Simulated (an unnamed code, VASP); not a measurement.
# NbAl2B3 in VASP and in the unnamed code

```
CELL_PARAMETERS angstrom
3.67711 0.00000 0.00000
-1.83855 3.18447 0.00000
0.00000 0.00000 6.10341
ATOMIC_POSITIONS crystal
Al 0.33333 0.66667 0.50000
Al 0.66667 0.33333 0.50000
Nb 0.00000 0.00000 0.50000
B 0.33333 0.66667 0.00000
B 0.66667 0.33333 0.00000
B 0.00000 0.00000 0.00000
```

Alike in both runs: task relaxation of cell and atoms; functional PBE; k mesh 6 × 6 × 4; occupations gaussian, width 0.1 eV; no spin polarisation.

|  | VASP | unnamed code |
| --- | --- | --- |
| version | VASP 6.6.1 | unnamed code |
| potentials or method | VASP PAW PBE potentials, release 64 (Al, Nb_sv, B) | scalar-relativistic, plane waves, PAW |
| plane-wave cutoff (eV) | 600 | 420 |
| valence electrons in the cell | 28 | 28 |

```tsv
	VASP	unnamed code	unnamed code less VASP
gap on the k mesh at the Fermi level, each at its own relaxed structure (eV)	none	none	-
relaxed volume (Å³/atom)	14.65	14.71	+0.064
relaxed length of the cell vector where the two differ most in proportion (Å)	4.808	4.819	+0.0110
```

A gap of «none» marks a metal or a gap that the smearing closes.

Noted on VASP's run: the volume moved by over 15 %.

How long it took:

|  | VASP | unnamed code |
| --- | --- | --- |
| wall time | not given | 16 s |
| run on | 1 core | 1 thread |
| processor | Intel Xeon 8259CL | Intel Xeon 6975P-C (Granite Rapids) |
| launch command | `mpirun -np 1 vasp_std > vasp.out` | `dft run input.yaml --threads 1 --pin off --max-ram 2560MiB --backend cpu --events-out ev --progress --plain --runs-dir out` |

Each time is that of a single run on a shared host, so it is rough. The unnamed code's time covers its whole relaxation, of 14 steps. The unnamed code was a development build. These times show the scale of the cost.
